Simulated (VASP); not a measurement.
# PbSeS in VASP: settings compared

The runs below take PbSeS through single point, with PBE, LDA.

All numbers are computed with VASP 6.6.1; they aren't measurements. Logs are shortened: lines on timing, memory, paths and dates and some standing lists are left out, and cuts for length are marked.

**1. The cell of the first run**

The cell holds a slab with vacuum, 3 atoms: a = 3.802 Å, b = 3.802 Å, c = 30.603 Å, α = 90.00°, β = 90.00°, γ = 120.00°.

**2. Single point, PBE**

INCAR

```
SYSTEM = PbSeS
PREC = Accurate
ENCUT = 520
EDIFF = 1E-6
ISMEAR = -1
SIGMA = 0.02
LREAL = .False.
LASPH = .True.
NELM = 80
ALGO = Normal
ISIF = 2
LWAVE = .False.
LCHARG = .True.
LDIPOL = .True.
IDIPOL = 3
DIPOL = 0.5 0.5 0.294
GGA = PE
LELF = .True.
LVHAR = .True.
LVACPOTAV = .True.
NBANDS = 20
```

KPOINTS

```
regular mesh
0
Gamma
  12 12 1
  0 0 0
```

POSCAR

```
PbSeS
1.0
    3.8024350133      0.0000000000      0.0000000000
   -1.9012175066      3.2930053177      0.0000000000
    0.0000000000      0.0000000000     30.6034323592
Pb S Se
1 1 1
Direct
    0.3333333333      0.6666666667      0.2963727763
    0.6666666667      0.3333333333      0.3494938654
    0.6666666667      0.3333333333      0.2363873383
```

Potentials or basis: VASP PAW PBE potentials, release 64 (Pb_d, S, Se).

The run is started by

```console
> cat potpaw_PBE.64/Pb_d/POTCAR potpaw_PBE.64/S/POTCAR potpaw_PBE.64/Se/POTCAR > POTCAR
> mpirun -np 1 vasp_std > vasp.out
```

OUTCAR:

```text
SYSTEM = PbSeS
   PREC = Accurate
   ENCUT = 520
   EDIFF = 1E-6
   ISMEAR = -1
   LREAL = .False.
   LASPH = .True.
   NELM = 80
   ISIF = 2
   GGA = PE

 ion  position               nearest neighbor table
   1  0.333  0.667  0.296-   2 2.73   2 2.73   2 2.73   3 2.86   3 2.86   3 2.86
   2  0.667  0.333  0.349-   1 2.73   1 2.73   1 2.73
   3  0.667  0.333  0.236-   1 2.86   1 2.86   1 2.86

  LATTYP: Found a hexagonal cell.
 ALAT       =     3.8024350133
 C/A-ratio  =     8.0483774876

  Lattice vectors:

 A1 = (   3.8024350133,   0.0000000000,   0.0000000000)
 A2 = (  -1.9012175066,   3.2930053177,   0.0000000000)
 A3 = (   0.0000000000,   0.0000000000,  30.6034323592)

Analysis of symmetry for initial positions (statically):
=====================================================================
 Subroutine PRICEL returns:
 Original cell was already a primitive cell.

 Routine SETGRP: Setting up the symmetry group for a
 hexagonal supercell.

 Subroutine GETGRP returns: Found  6 space group operations
 (whereof  6 operations were pure point group operations)
 out of a pool of 24 trial point group operations.

The static configuration has the point symmetry C_3v.

Analysis of symmetry for dynamics (positions and initial velocities):
=====================================================================
 Subroutine PRICEL returns:
 Original cell was already a primitive cell.

 Routine SETGRP: Setting up the symmetry group for a
 hexagonal supercell.

 Subroutine GETGRP returns: Found  6 space group operations
 (whereof  6 operations were pure point group operations)
 out of a pool of 24 trial point group operations.

The dynamic configuration has the point symmetry C_3v.

 Subroutine INISYM returns: Found  6 space group operations
 (whereof  6 operations are pure point group operations),
 and found     1 'primitive' translations

----------------------------------------------------------------------------------------

                                     Primitive cell

  volume of cell :     383.1990

  direct lattice vectors                    reciprocal lattice vectors
     3.802435013  0.000000000  0.000000000     0.262989373  0.151836985  0.000000000
    -1.901217507  3.293005318  0.000000000     0.000000000  0.303673971  0.000000000
     0.000000000  0.000000000 30.603432359     0.000000000  0.000000000  0.032676073

  length of vectors
     3.802435013  3.802435013 30.603432359     0.303673971  0.303673971  0.032676073

  position of ions in fractional coordinates (direct lattice)
     0.333333333  0.666666667  0.296372776
     0.666666667  0.333333333  0.349493865
     0.666666667  0.333333333  0.236387338

  ion indices of the primitive-cell ions
   primitive index   ion index
                 1           1
                 2           2
                 3           3

----------------------------------------------------------------------------------------

 KPOINTS: regular mesh

Automatic generation of k-mesh.
 Grid dimensions read from file:
 generate k-points for:   12   12    1

 Generating k-lattice:

  Cartesian coordinates                     Fractional coordinates (reciprocal lattice)
     0.021915781  0.012653082  0.000000000     0.083333333  0.000000000  0.000000000
     0.000000000  0.025306164  0.000000000     0.000000000  0.083333333  0.000000000
     0.000000000  0.000000000  0.032676073     0.000000000  0.000000000  1.000000000

  Length of vectors
     0.025306164  0.025306164  0.032676073

  Shift w.r.t. Gamma in fractional coordinates (k-lattice)
     0.000000000  0.000000000  0.000000000

 Subroutine IBZKPT returns following result:
 ===========================================

 Found     19 irreducible k-points:

 Following reciprocal coordinates:
            Coordinates               Weight
  0.000000  0.000000  0.000000      1.000000
  0.083333 -0.000000  0.000000      6.000000
  0.166667 -0.000000  0.000000      6.000000
  0.250000 -0.000000  0.000000      6.000000
  0.333333 -0.000000  0.000000      6.000000
  0.416667 -0.000000  0.000000      6.000000
[... 11 lines left out ...]
  0.333333  0.250000  0.000000     12.000000
  0.333333  0.333333  0.000000      2.000000
   k-points           NKPTS =     19   k-points in BZ     NKDIM =     19   number of bands    NBANDS=     20
   number of dos      NEDOS =    301   number of ions     NIONS =      3
   total plane-waves  NPLWV = 188160
   dimension x,y,z NGX =    28 NGY =   28 NGZ =  240
   dimension x,y,z NGXF=    56 NGYF=   56 NGZF=  480
   ions per type =               1   1   1
   NGX,Y,Z   is equivalent  to a cutoff of  12.24, 12.24, 13.04 a.u.
   NGXF,Y,Z  is equivalent  to a cutoff of  24.48, 24.48, 26.07 a.u.
 SYSTEM =  PbSeS
   PREC   = accura    normal or accurate (medium, high low for compatibility)
   ISTART =      0    job   : 0-new  1-cont  2-samecut
   ICHARG =      2    charge: 1-file 2-atom 10-const
   ISPIN  =      1    spin polarized calculation?
   LNONCOLLINEAR =      F non collinear calculations
   LSORBIT =      F    spin-orbit coupling
   LASPH  =      T    aspherical Exc in radial PAW
   ENCUT  =  520.0 eV  38.22 Ry    6.18 a.u.   7.07  7.07 56.90*2*pi/ulx,y,z
   NELM   =     80;   NELMIN=  2; NELMDL= -5     # of ELM steps
   EDIFF  = 0.1E-05   stopping-criterion for ELM
   LREAL  =      F    real-space projection
   EDIFFG = 0.1E-04   stopping-criterion for IOM
   NSW    =      0    number of steps for IOM
   IBRION =     -1    ionic relax: 0-MD 1-quasi-New 2-CG
   NFREE  =      0    steps in history (QN), initial steepest desc. (CG)
   ISIF   =      2    stress and relaxation
   ISYM   =      2    0-nonsym 1-usesym 2-fastsym
   POTIM  = 0.5000    time-step for ionic-motion
   TEBEG  =    0.0;   TEEND  =   0.0 temperature during run
   PSTRESS=    0.0 pullay stress
   NELECT =      26.0000    total number of electrons
   NUPDOWN=      -1.0000    fix difference up-down
   EMIN   =  10.00;   EMAX   =-10.00  energy-range for DOS
   EFERMI =   0.00;   METHOD = LEGACY
   ISMEAR =    -1;   SIGMA  =   0.02  broadening in eV -4-tet -1-fermi 0-gaus
   EFERMI_NEDOS =   21; number of points for ismear=-14 and -15
   IALGO  =     38    algorithm
   IMIX   =      4    mixing-type and parameters
     AMIX     =   0.40;   BMIX     =  1.00
     AMIX_MAG =   1.60;   BMIX_MAG =  1.00
  volume/ion in A,a.u.               =     127.73       861.98
  Fermi-wavevector in a.u.,A,eV,Ry     =   0.667715  1.261798  6.066067  0.445843
  Thomas-Fermi vector in A             =   1.742406
   LORBIT       =      0    0 simple, 1 ext, 2 COOP (PROOUT), +10 PAW based schemes
   GGA     = PE    functional components
   LHFCALC =     F    Hartree Fock is set to
   AEXX    =    0.0000 exact exchange contribution
   IVDW    =     0    specifies the selected vdW correction
   LEPSILON=     F    determine dielectric tensor
   LRPA    =     F    only Hartree local field effects (RPA)
 non-spin polarized calculation
  energy-cutoff  :      520.00
  volume of cell :      383.20
 maximum number of plane-waves:     10359
   NGX = 15   NGY = 15   NGZ =113

 dipolmoment           0.000000      0.000000     -0.021405 electrons x Angstroem

 number of electron      26.0000002 magnetization

 dipolmoment           0.000000      0.000000      0.026190 electrons x Angstroem

 Free energy of the ion-electron system (eV)
  ---------------------------------------------------
  ext. energy  EPLUGINS =         0.00000000
  ---------------------------------------------------
  free energy    TOTEN  =       -10.49945260 eV

  energy without entropy =      -10.49700198  energy(sigma->0) =      -10.49822729

 E-fermi :  -4.0398     XC(G=0):  -2.3149

 val. band max:       -4.0805354944   @ k =   0.0833   0.0833   0.0000
 cond. band min:      -3.9833046709   @ k =   0.4167   0.0833   0.0000
 fundamental gap:      0.0972308234
 Fermi energy:        -4.0398104771

 k-point     1 :       0.0000    0.0000    0.0000
  band No.  band energies     occupation
      1     -20.7427      2.00000
      2     -20.7427      2.00000
      3     -20.6596      2.00000
      4     -20.6156      2.00000
      5     -20.6156      2.00000
      6     -17.5645      2.00000
[... 12 lines left out ...]
     19       1.9267      0.00000
     20       2.0819      0.00000

 k-point     2 :       0.0833   -0.0000    0.0000
  band No.  band energies     occupation
      1     -20.7479      2.00000
      2     -20.7338      2.00000
      3     -20.6539      2.00000
      4     -20.6278      2.00000
      5     -20.6172      2.00000
      6     -17.4918      2.00000
[... 12 lines left out ...]
     19       2.0156      0.00000
     20       2.1763      0.00000

 k-point     3 :       0.1667   -0.0000    0.0000
  band No.  band energies     occupation
      1     -20.7629      2.00000
      2     -20.7094      2.00000
      3     -20.6617      2.00000
      4     -20.6362      2.00000
      5     -20.6216      2.00000
      6     -17.2800      2.00000
[... 12 lines left out ...]
     19       2.2413      0.00000
     20       2.4491      0.00000

 k-point     4 :       0.2500   -0.0000    0.0000
  band No.  band energies     occupation
      1     -20.7842      2.00000
      2     -20.7040      2.00000
      3     -20.6758      2.00000
      4     -20.6276      2.00000
      5     -20.6136      2.00000
      6     -16.9518      2.00000
[... 314 lines left out ...]
 k-point    18 :       0.3333    0.2500    0.0000
  band No.  band energies     occupation
      1     -20.7849      2.00000
      2     -20.7543      2.00000
      3     -20.6697      2.00000
      4     -20.6539      2.00000
      5     -20.5704      2.00000
      6     -15.8878      2.00000
[... 12 lines left out ...]
     19       4.2292      0.00000
     20       4.7462      0.00000

 k-point    19 :       0.3333    0.3333    0.0000
  band No.  band energies     occupation
      1     -20.7814      2.00000
      2     -20.7438      2.00000
      3     -20.6762      2.00000
      4     -20.6626      2.00000
      5     -20.5711      2.00000
      6     -15.8125      2.00000
[... 12 lines left out ...]
     19       4.5967      0.00000
     20       4.7342      0.00000

------------------------ aborting loop because EDIFF is reached ----------------------------------------

  FORCE on cell =-STRESS in cart. coord.  units (eV):
  Direction    XX          YY          ZZ          XY          YZ          ZX
  --------------------------------------------------------------------------------------
  -------------------------------------------------------------------------------------
  Total        0.7012329      0.7012329      0.9587562      0.0000000      0.0000000      0.0000000
  in kB        2.9318956      2.9318955      4.0086154      0.0000000      0.0000000      0.0000000
  external PRESSURE =       3.2908022 kB  Pullay stress =       0.0000000 kB

 VOLUME and BASIS-vectors are now :
 -----------------------------------------------------------------------------
  energy-cutoff  :      520.00
  volume of cell :      383.20
      direct lattice vectors                 reciprocal lattice vectors
     3.802435013  0.000000000  0.000000000     0.262989373  0.151836985  0.000000000
    -1.901217507  3.293005318  0.000000000     0.000000000  0.303673971  0.000000000
     0.000000000  0.000000000 30.603432359     0.000000000  0.000000000  0.032676073

 POSITION                                       TOTAL-FORCE (eV/Angst)
 -----------------------------------------------------------------------------------
     -0.00000      2.19534      9.07002        -0.000000     -0.000000      0.143433
      1.90122      1.09767     10.69571        -0.000000      0.000000      0.207906
      1.90122      1.09767      7.23426         0.000000      0.000000     -0.351339
 -----------------------------------------------------------------------------------
    total drift:                                0.000000     -0.000000     -0.000326

  FREE ENERGIE OF THE ION-ELECTRON SYSTEM (eV)
  ---------------------------------------------------
  free  energy   TOTEN  =       -10.4994525963 eV

  energy  without entropy=      -10.4970019827  energy(sigma->0) =      -10.49822729

 vacuum level on the upper side and lower side of the slab         2.280         1.902
```

Wall time 3 min (1 thread of Intel Xeon Platinum 8488C (Sapphire Rapids), shared host); peak memory 0.55 GiB.

Results:

```
Free energy            : -10.4995 eV
Largest force          : 0.351 eV/Å
Band gap on the k mesh : zero (bands 13 and 14 overlap by 0.31 eV)
```

Forces on the atoms (eV/Å):
```
Pb   0.000  0.000  0.143
S    0.000  0.000  0.208
Se   0.000  0.000 -0.351
```

Caveat: spin-orbit coupling is left out, which moves the levels of the heavy elements.

**3. Single point, LDA**

INCAR

```
PREC = Accurate ; ENCUT = 520
EDIFF = 1E-6 ; ISMEAR = -1
SIGMA = 0.02 ; LREAL = False
LASPH = True ; NELM = 80
ALGO = Normal ; ISIF = 2
LWAVE = False ; LCHARG = False
LDIPOL = True ; IDIPOL = 3
DIPOL = 0.5 0.5 0.294 ; GGA = CA
NBANDS = 20
```

KPOINTS

```
regular mesh
0
Gamma
  12 12 1
```

POSCAR is that of step 2.

Potentials or basis: VASP PAW LDA potentials, release 64 (Pb_d, S, Se).

The run is started by

```console
> cat potpaw_LDA.64/Pb_d/POTCAR potpaw_LDA.64/S/POTCAR potpaw_LDA.64/Se/POTCAR > POTCAR
> mpirun -np 1 vasp_std > vasp.out
```

Run time: 3 min. Hardware: 1 thread of Intel Xeon Platinum 8488C (Sapphire Rapids), shared host; peak memory 0.43 GiB.

Results (log left out):

| Property | Result |
| --- | --- |
| Free energy | -12.2244 eV |
| Largest force | 0.217 eV/Å |
| Band gap on the k mesh | zero (bands 13 and 14 overlap by 0.35 eV) |

Forces on the atoms (eV/Å):
```
Pb   0.000  0.000  0.150
S    0.000  0.000 -0.217
Se   0.000  0.000  0.067
```

Levels at points of the mesh, in eV from the Fermi level:
```csv
k point,band 11,band 12,band 13,band 14,band 15,band 16
"(0.00, 0.00, 0.00)",-0.73,0.12,0.16,0.16,3.78,4.80
"(0.50, 0.00, 0.00)",-2.00,-0.44,-0.36,-0.19,2.80,4.45
```

Caveat: spin-orbit coupling is left out, which moves the levels of the heavy elements.
